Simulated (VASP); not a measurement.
# Sn32O63 (a cell with a defect) in VASP: single point with PBE

Aim: the single point of Sn32O63 (a cell with a defect) with PBE.

All numbers are computed with VASP 6.6.1; they aren't measurements. Logs are shortened: lines on timing, memory, paths and dates and some standing lists are left out, and cuts for length are marked.

## (1) The cell of the first run

The cell holds a defect, 95 atoms: a = 11.626 Å, b = 11.626 Å, c = 13.654 Å, α = 54.04°, β = 54.04°, γ = 71.92°.

## (2) Single point, PBE

Input file INCAR:

```
SYSTEM = Sn32O63
PREC = Accurate
ENCUT = 520
EDIFF = 1E-6
ISMEAR = -1
SIGMA = 0.01
LREAL = Auto
LASPH = .TRUE.
NELM = 120
ALGO = Normal
ISIF = 2
LWAVE = .FALSE.
LCHARG = .FALSE.
GGA = PE
NBANDS = 466
NELECT = 824.0
GGA_COMPAT = .FALSE.
```

Input file KPOINTS:

```
Automatic mesh
0
G
  1 1 1
  0 0 0
```

Input file POSCAR:

```
Sn32O63
1.0
    0.0000000000      9.6549200600      6.4759066800
    9.6549200600      0.0000000000      6.4759066800
    9.6549200600      9.6549200600      0.0000000000
Sn O
32 63
Direct
    0.1237603198      0.1250524071      0.1252713641
    0.3557824701      0.3573226175      0.3934449658
    0.0001237896      0.0002434177      0.0014306511
    0.2489174524      0.2495523619      0.2498298153
    0.1195790180      0.1198388855      0.6299787158
    0.3729436480      0.3732527132      0.8781795022
    0.0001075124      0.0002564520      0.4977027201
    0.2489198808      0.2495348004      0.7519149205
    0.1246166186      0.6260967935      0.1259290084
    0.3739396720      0.8760479204      0.3735535185
    0.0031421936      0.4997041507     -0.0013214639
    0.2505690774      0.7497569495      0.2496663435
    0.1243130889      0.6264191622      0.6231812410
    0.3742625399      0.8757415754      0.8762863953
   -0.0027942078      0.5008129655      0.5010655524
    0.2501850357      0.7501712572      0.7498292513
    0.6257402079      0.1248478163      0.1259611997
    0.8757626703      0.3743205072      0.3734911738
    0.4995405135      0.0031413750     -0.0012673046
    0.7471125671      0.2532406375      0.2495931477
    0.6260407630      0.1245952854      0.6232147384
    0.8755083335      0.3746207063      0.8761953465
    0.5006641272     -0.0027973173      0.5011676787
    0.7496740647      0.2506687938      0.7498226592
    0.6431043954      0.6446457857      0.1061277013
    0.8753045751      0.8765985268      0.3737260668
    0.5002748858      0.5000471263     -0.0090048421
    0.7508188505      0.7514308700      0.2500337656
    0.6270842784      0.6273845398      0.6240432219
    0.8805685831      0.8808246184      0.8689927695
    0.5001802039      0.5001467495      0.5136572944
    0.7508037381      0.7514344010      0.7479331660
    0.0281999398      0.2214637875      0.3738392252
    0.2827578836      0.4725357366      0.1315706635
    0.2213049013      0.0288265598      0.3738699903
    0.4719601063      0.2825416556      0.1314034600
    0.0003360112     -0.0000021583      0.1534355364
    0.2415378575      0.2427445998      0.4095087551
    0.0003128812      0.0000232879      0.3456412002
    0.2498893381      0.2508207803      0.0967661473
    0.0282839489      0.2216223700      0.8761892053
    0.2838116394      0.4730453139      0.6116137961
    0.2214811968      0.0289007312      0.8756507250
    0.4724679969      0.2837170814      0.6123982614
   -0.0000023826      0.0003842596      0.6512466147
    0.2508184604      0.2516951119      0.9017825897
   -0.0000060096      0.0003885043      0.8478985814
    0.2415746887      0.2429163880      0.6062753141
    0.0280919330      0.7217094832      0.3748296838
    0.2786236563      0.9722635786      0.1242889495
    0.2190957728      0.5246891886      0.3797643901
    0.4756810616      0.7812039434      0.1232016804
    0.0044598714      0.4989014587      0.1524136181
    0.2504311438      0.7499368849      0.4018193110
   -0.0037723899      0.5014525078      0.3473865244
    0.2506071681      0.7497523677      0.0977132715
    0.0298719287      0.7223907645      0.8737336885
    0.2779723615      0.9704699647      0.6256404023
    0.2237872614      0.5284911825      0.8738429555
    0.4718684145      0.7765521387      0.6257732991
   -0.0036744080      0.5014051752      0.6549907277
    0.2530878016      0.7472779109      0.9045170186
    0.0044062380      0.4989237452      0.8443607067
    0.2535016094      0.7468630221      0.5950031890
    0.5224862296      0.2178763539      0.3818178916
    0.7824541265      0.4779032880      0.1218129151
    0.7214285208      0.0296171999      0.3741658429
    0.9707681963      0.2789244567      0.1248464679
    0.4989504789      0.0040278933      0.1523652193
    0.7486302285      0.2517348663      0.4017905861
    0.5014400922     -0.0040527518      0.3473299597
    0.7484398150      0.2519143161      0.0977114684
    0.5279564089      0.2239469524      0.8740443240
    0.7763807515      0.4723784416      0.6256170813
    0.7219969173      0.0302509517      0.8737244252
    0.9700755365      0.2783556716      0.6256301663
    0.5014604748     -0.0041169893      0.6554245051
    0.7469778143      0.2533933029      0.9044945854
    0.4989045106      0.0041356290      0.8447065105
    0.7465390554      0.2538297455      0.5950025544
    0.5273222093      0.7165274009      0.3680928688
    0.7787367336      0.9720564078      0.1257239916
    0.7166209806      0.5278986516      0.3682153448
    0.9714432967      0.7788760887      0.1256604529
    0.5048972270      0.4954728092      0.2186024972
    0.7486615031      0.7495422975      0.4039546689
    0.7574586772      0.7587799725      0.0904011651
    0.5278347517      0.7175738680      0.8865389474
    0.7788919763      0.9721436022      0.6231712118
    0.7177888089      0.5284091984      0.8855726798
    0.9715208842      0.7790495858      0.6236698480
    0.5000441169      0.5002882412      0.6581901233
    0.7576275409      0.7588192649      0.8934328408
    0.5000380550      0.5002952296      0.8443731798
    0.7495341389      0.7504687919      0.5971034219
```

Potentials or basis: VASP PAW PBE potentials, release 64 (Sn_d, O).

Started as:

```
cat potpaw_PBE.64/Sn_d/POTCAR potpaw_PBE.64/O/POTCAR > POTCAR
mpirun -np 1 vasp_gam > vasp.out
```

OUTCAR:

```text
SYSTEM = Sn32O63
   PREC = Accurate
   ENCUT = 520
   EDIFF = 1E-6
   ISMEAR = -1
   LREAL = Auto
   LASPH = .TRUE.
   NELM = 120
   ISIF = 2
   GGA = PE
   NELECT = 824.0

 ion  position               nearest neighbor table
   1  0.124  0.125  0.125-  37 2.08  39 2.08  68 2.09  50 2.10  40 2.11  46 2.11  26 3.22   6 3.22
                             3 3.75   7 3.75
   2  0.356  0.357  0.393-  85 1.91  38 2.00  48 2.00  51 2.09  65 2.10   5 3.07   4 3.70  15 3.70
                             8 3.70  23 3.72  25 3.72
   3  0.000  0.000  0.001-  37 2.08  41 2.09  82 2.09  43 2.09  84 2.09  47 2.10   8 3.23  28 3.23
                             1 3.75  26 3.75
   4  0.249  0.250  0.250-  40 2.07  35 2.08  33 2.08  38 2.09  36 2.11  34 2.11   7 3.23  27 3.25
                             2 3.70   6 3.74
   5  0.120  0.120  0.630-  45 2.05  47 2.05  38 2.08  48 2.08  58 2.10  76 2.10   2 3.07  30 3.10
                            16 3.75  24 3.75
   6  0.373  0.373  0.878-  40 2.06  46 2.07  73 2.08  92 2.08  59 2.08  94 2.08   1 3.22  29 3.29
                            31 3.64  27 3.67  11 3.74  19 3.74   4 3.74
   7  0.000  0.000  0.498-  39 2.08  33 2.08  89 2.08  35 2.08  91 2.08  45 2.10   4 3.23  32 3.23
                             1 3.75  26 3.75
   8  0.249  0.250  0.752-  46 2.07  43 2.08  41 2.08  48 2.09  44 2.12  42 2.12   3 3.23  31 3.25
                             2 3.70
   9  0.125  0.626  0.126-  53 2.08  56 2.09  62 2.09  84 2.09  55 2.09  34 2.13  14 3.23  18 3.24
[... 27 lines left out ...]
  23  0.501  0.997  0.501-  65 2.08  60 2.08  67 2.08  58 2.10  77 2.10  71 2.10  16 3.22  20 3.25
                             2 3.72  29 3.74
  24  0.750  0.251  0.750-  76 2.08  75 2.08  74 2.09  73 2.09  78 2.11  80 2.11  19 3.22  15 3.22
                            30 3.75   5 3.75
  25  0.643  0.645  0.106-  85 1.91  93 2.00  87 2.00  52 2.09  66 2.10  30 3.07  32 3.70  19 3.70
                            28 3.70  11 3.72   2 3.72
  26  0.875  0.877  0.374-  37 2.08  39 2.08  67 2.10  49 2.10  95 2.10  86 2.11   1 3.22  29 3.22
                             3 3.75   7 3.75
  27  0.500  0.500  0.991-  94 2.00  36 2.06  90 2.06  34 2.06  88 2.06   4 3.25  32 3.25   6 3.67
                            29 3.67
  28  0.751  0.751  0.250-  86 2.07  84 2.08  82 2.08  87 2.09  83 2.12  81 2.12   3 3.23  31 3.26
                            25 3.70
  29  0.627  0.627  0.624-  95 2.06  86 2.07  74 2.08  92 2.08  60 2.08  94 2.08  26 3.22   6 3.29
                            31 3.64  27 3.67  23 3.74  15 3.74  32 3.74
  30  0.881  0.881  0.869-  45 2.05  47 2.05  93 2.08  87 2.08  57 2.10  75 2.10  25 3.07   5 3.10
                            16 3.75  24 3.75
  31  0.500  0.500  0.514-  92 1.97  42 2.06  44 2.06  83 2.06  81 2.06   8 3.25  28 3.26   6 3.64
                            29 3.64
  32  0.751  0.751  0.748-  95 2.07  91 2.08  89 2.08  93 2.09  90 2.11  88 2.11   7 3.23  27 3.25
                            25 3.70  29 3.74
  33  0.028  0.221  0.374-   4 2.08  18 2.08   7 2.08
  34  0.283  0.473  0.132-  27 2.06   4 2.11   9 2.13
  35  0.221  0.029  0.374-   4 2.08   7 2.08  10 2.09
  36  0.472  0.283  0.131-  27 2.06   4 2.11  17 2.13
  37  0.000  1.000  0.153-   3 2.08  26 2.08   1 2.08
  38  0.242  0.243  0.410-   2 2.00   5 2.08   4 2.09
[... 44 lines left out ...]
  83  0.717  0.528  0.368-  31 2.06  28 2.12  18 2.14
  84  0.971  0.779  0.126-  28 2.08   3 2.09   9 2.09
  85  0.505  0.495  0.219-   2 1.91  25 1.91
  86  0.749  0.750  0.404-  29 2.07  28 2.07  26 2.11
  87  0.757  0.759  0.090-  25 2.00  30 2.08  28 2.09
  88  0.528  0.718  0.887-  27 2.06  32 2.11  14 2.13
  89  0.779  0.972  0.623-  32 2.08  21 2.08   7 2.08
  90  0.718  0.528  0.886-  27 2.06  32 2.11  22 2.13
  91  0.972  0.779  0.624-  32 2.08   7 2.08  13 2.09
  92  0.500  0.500  0.658-  31 1.97   6 2.08  29 2.08
  93  0.758  0.759  0.893-  25 2.00  30 2.08  32 2.09
  94  0.500  0.500  0.844-  27 2.00  29 2.08   6 2.08
  95  0.750  0.750  0.597-  29 2.06  32 2.07  26 2.10

  LATTYP: Found a body centered tetragonal cell.
[... 285 lines left out ...]
 SYSTEM =  Sn32O63
   PREC   = accura    normal or accurate (medium, high low for compatibility)
   ISTART =      0    job   : 0-new  1-cont  2-samecut
   ICHARG =      2    charge: 1-file 2-atom 10-const
   ISPIN  =      1    spin polarized calculation?
   LNONCOLLINEAR =      F non collinear calculations
   LSORBIT =      F    spin-orbit coupling
   LASPH  =      T    aspherical Exc in radial PAW
   ENCUT  =  520.0 eV  38.22 Ry    6.18 a.u.  21.62 21.62 25.39*2*pi/ulx,y,z
   NELM   =    120;   NELMIN=  2; NELMDL= -5     # of ELM steps
   EDIFF  = 0.1E-05   stopping-criterion for ELM
   LREAL  =      T    real-space projection
   EDIFFG = 0.1E-04   stopping-criterion for IOM
   NSW    =      0    number of steps for IOM
   IBRION =     -1    ionic relax: 0-MD 1-quasi-New 2-CG
   NFREE  =      0    steps in history (QN), initial steepest desc. (CG)
   ISIF   =      2    stress and relaxation
   ISYM   =      2    0-nonsym 1-usesym 2-fastsym
   POTIM  = 0.5000    time-step for ionic-motion
   TEBEG  =    0.0;   TEEND  =   0.0 temperature during run
   PSTRESS=    0.0 pullay stress
   NELECT =     824.0000    total number of electrons
   NUPDOWN=      -1.0000    fix difference up-down
   EMIN   =  10.00;   EMAX   =-10.00  energy-range for DOS
   EFERMI =   0.00;   METHOD = LEGACY
   ISMEAR =    -1;   SIGMA  =   0.01  broadening in eV -4-tet -1-fermi 0-gaus
   EFERMI_NEDOS =   21; number of points for ismear=-14 and -15
   IALGO  =     38    algorithm
   IMIX   =      4    mixing-type and parameters
     AMIX     =   0.40;   BMIX     =  1.00
     AMIX_MAG =   1.60;   BMIX_MAG =  1.00
  volume/ion in A,a.u.               =      12.71        85.76
  Fermi-wavevector in a.u.,A,eV,Ry     =   1.441367  2.723789 28.266633  2.077539
  Thomas-Fermi vector in A             =   2.560007
   LORBIT       =      0    0 simple, 1 ext, 2 COOP (PROOUT), +10 PAW based schemes
   GGA     = PE    functional components
   LHFCALC =     F    Hartree Fock is set to
   AEXX    =    0.0000 exact exchange contribution
   IVDW    =     0    specifies the selected vdW correction
   LEPSILON=     F    determine dielectric tensor
   LRPA    =     F    only Hartree local field effects (RPA)
 non-spin polarized calculation
  energy-cutoff  :      520.00
  volume of cell :     1207.34
 maximum number of plane-waves:     16247
 NGX is ok and might be reduce to    90
   NGX = 43   NGY = 43   NGZ = 51

 number of electron     823.9999981 magnetization

 Free energy of the ion-electron system (eV)
  ---------------------------------------------------
  ext. energy  EPLUGINS =         0.00000000
  ---------------------------------------------------
  free energy    TOTEN  =      -600.13172395 eV

  energy without entropy =     -600.13172395  energy(sigma->0) =     -600.13172395

 E-fermi :   5.7403     XC(G=0): -10.8941

 val. band max:        5.4810211974   @ k =   0.0000   0.0000   0.0000
 cond. band min:       6.0612626147   @ k =   0.0000   0.0000   0.0000
 fundamental gap:      0.5802414173
 Fermi energy:         5.7403419299

 k-point     1 :       0.0000    0.0000    0.0000
  band No.  band energies     occupation
      1     -15.8105      2.00000
      2     -15.7503      2.00000
      3     -15.6334      2.00000
      4     -15.6127      2.00000
      5     -15.6035      2.00000
      6     -15.5646      2.00000
[... 416 lines left out ...]
    423       9.5332      0.00000
    424       9.5368      0.00000
 [bands above 424 left out]

------------------------ aborting loop because EDIFF is reached ----------------------------------------

  FORCE on cell =-STRESS in cart. coord.  units (eV):
  Direction    XX          YY          ZZ          XY          YZ          ZX
  --------------------------------------------------------------------------------------
  -------------------------------------------------------------------------------------
  Total      -15.7182109    -15.7013423     -7.5079248      8.2064584      0.0527338      0.0545516
  in kB      -20.8586287    -20.8362434     -9.9632850     10.8902641      0.0699797      0.0723920
  external PRESSURE =     -17.2193857 kB  Pullay stress =       0.0000000 kB

 VOLUME and BASIS-vectors are now :
 -----------------------------------------------------------------------------
  energy-cutoff  :      520.00
  volume of cell :     1207.34
      direct lattice vectors                 reciprocal lattice vectors
     0.000000000  9.654920060  6.475906680    -0.051787068  0.051787068  0.077209266
     9.654920060  0.000000000  6.475906680     0.051787068 -0.051787068  0.077209266
     9.654920060  9.654920060  0.000000000     0.051787068  0.051787068 -0.077209266

 POSITION                                       TOTAL-FORCE (eV/Angst)
 -----------------------------------------------------------------------------------
      2.41686      2.40438      1.61129        -0.002754      0.000569      0.002931
      7.24860      7.23373      4.61800        -0.010220      0.031094      0.056181
      0.01616      0.01501      0.00238        -0.007074     -0.006094      0.002380
      4.82150      4.81536      3.22804         0.005303      0.008829     -0.005047
      7.23943      7.23692      1.55045        -0.008601     -0.012697      0.021281
     12.08248     12.07949      4.83230         0.029576      0.029292      0.028192
[... 87 lines left out ...]
     12.98267     12.98018      6.47806         0.030718      0.031191      0.001221
     13.01070     13.00168      9.71388         0.017904      0.021799      0.016579
 -----------------------------------------------------------------------------------
    total drift:                                0.006900     -0.048733      0.008917

  FREE ENERGIE OF THE ION-ELECTRON SYSTEM (eV)
  ---------------------------------------------------
  free  energy   TOTEN  =      -600.1317239517 eV

  energy  without entropy=     -600.1317239517  energy(sigma->0) =     -600.13172395
```

Wall time 54 min (1 thread of Intel Xeon 8259CL, shared host); peak memory 1.6 GiB.

What came out:

```
Free energy   : -600.1317 eV
Largest force : 0.909 eV/Å
```

Forces on the atoms (eV/Å):
```
Sn  -0.003  0.001  0.003
Sn  -0.010  0.031  0.056
Sn  -0.007 -0.006  0.002
Sn   0.005  0.009 -0.005
Sn  -0.009 -0.013  0.021
Sn   0.030  0.029  0.028
Sn   0.005  0.006 -0.007
Sn   0.017  0.018 -0.005
Sn   0.000  0.001  0.000
Sn   0.012 -0.005  0.001
Sn   0.008  0.007  0.006
Sn  -0.005  0.012  0.004
Sn   0.016 -0.007  0.001
Sn   0.002  0.002  0.000
Sn   0.008  0.002  0.005
Sn  -0.003  0.014  0.001
Sn   0.000 -0.003 -0.001
Sn  -0.002  0.009 -0.002
Sn   0.007  0.009 -0.007
Sn  -0.010  0.011  0.003
Sn  -0.007  0.017  0.003
Sn   0.000  0.000  0.001
Sn   0.005  0.007 -0.007
Sn   0.013 -0.001  0.000
Sn  -0.018  0.027 -0.090
Sn  -0.004 -0.001 -0.008
Sn   0.087  0.089  0.008
Sn   0.017  0.015  0.006
Sn   0.030  0.030 -0.026
Sn  -0.006 -0.014 -0.032
Sn   0.032  0.033  0.006
Sn   0.014  0.010  0.007
O    0.021 -0.004  0.003
O    0.019 -0.017 -0.022
O   -0.007  0.023 -0.002
O   -0.017  0.017 -0.018
O   -0.011 -0.014  0.001
O   -0.009 -0.004  0.018
O    0.014  0.010  0.002
O    0.017  0.019 -0.019
O    0.011 -0.019  0.006
O    0.001 -0.023  0.002
O   -0.021  0.013  0.004
O   -0.021 -0.002  0.004
O   -0.017 -0.017  0.002
O   -0.008 -0.007  0.011
O    0.020  0.020  0.001
O    0.017  0.019  0.026
O    0.012 -0.012 -0.004
O    0.010 -0.009  0.004
O    0.023  0.057  0.024
O    0.033  0.048 -0.021
O   -0.009 -0.014 -0.002
O   -0.001 -0.013 -0.002
O    0.020  0.016  0.000
O    0.017  0.014 -0.001
O    0.011 -0.008 -0.005
O    0.017 -0.009  0.008
O   -0.002  0.008 -0.002
O   -0.002  0.009  0.002
O   -0.010 -0.003  0.002
O   -0.008 -0.007 -0.001
O    0.028  0.024 -0.003
O    0.004  0.026 -0.001
O    0.073  0.019  0.040
O    0.066  0.027 -0.043
O   -0.012  0.005 -0.004
O   -0.006  0.007  0.002
O   -0.008 -0.005 -0.003
O   -0.011  0.004 -0.001
O    0.026  0.025  0.001
O    0.004  0.012  0.001
O    0.009  0.000  0.002
O    0.007  0.000  0.000
O   -0.014  0.014 -0.002
O   -0.012  0.020  0.006
O   -0.010 -0.017  0.002
O   -0.007 -0.006 -0.001
O    0.019  0.018 -0.001
O    0.028  0.003 -0.001
O    0.004 -0.023 -0.004
O    0.011 -0.018 -0.004
O   -0.023  0.001 -0.006
O   -0.019  0.016 -0.002
O   -0.593 -0.689  0.012
O   -0.012 -0.009 -0.013
O    0.022  0.024 -0.018
O    0.019 -0.024  0.021
O    0.026 -0.008 -0.001
O   -0.023  0.018  0.017
O   -0.008  0.026  0.002
O    0.033  0.034  0.001
O   -0.012 -0.007 -0.009
O    0.031  0.031  0.001
O    0.018  0.022  0.017
```

Caveat: the k points lie up to 0.67 Å⁻¹ apart; the cell carries a net charge on a neutralising background, which shifts energy and pressure; the cell is charged against a uniform background, so pressure and absolute levels hang on convention; spin-orbit coupling is left out, which moves the levels of the heavy elements.
